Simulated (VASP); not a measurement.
Here is a VASP 6.6.1 calculation.

Contents of INCAR:

```
PREC = Accurate
ENCUT = 500
EDIFF = 1E-6
ISMEAR = 1
SIGMA = 0.1
LREAL = False
LASPH = True
NELM = 120
ALGO = Normal
ISIF = 2
LWAVE = False
LCHARG = False
GGA = PE
NBANDS = 25
GGA_COMPAT = False
```

File KPOINTS:

```
Automatic mesh
0
Gamma
  8 8 8
  0.5 0.5 0.5
```

File POSCAR:

```
As2Se
1.0
   -3.5399917818      3.5399917818      2.6394969446
    3.5399917818     -3.5399917818      2.6394969446
    3.5399917818      3.5399917818     -2.6394969446
As Se
4 2
Direct
    0.8750000000      0.1250000000      0.7500000000
    0.3750000000      0.1250000000      0.2500000000
    0.8750000000      0.6250000000      0.7500000000
    0.8750000000      0.1250000000      0.2500000000
    0.5000000000      0.5000000000      0.0000000000
    0.2500000000      0.7500000000      0.5000000000
```

Potentials or basis: VASP PAW PBE potentials, release 64 (As, Se).

Launch:

```sh
$ cat potpaw_PBE.64/As/POTCAR potpaw_PBE.64/Se/POTCAR > POTCAR
$ mpirun -np 1 vasp_std > vasp.out
```

(1) What does it give for the band gap on the k mesh?

(2) What does it give for the pressure?

Results:

(1) zero (bands 16 and 17 overlap by 0.39 eV).

(2) 0.3 GPa.

The PBE single point behind this (6 atoms in its input) needed 3.2 min of wall time on one MPI rank of Intel Xeon 8481C. The host was shared, so the time is rough.
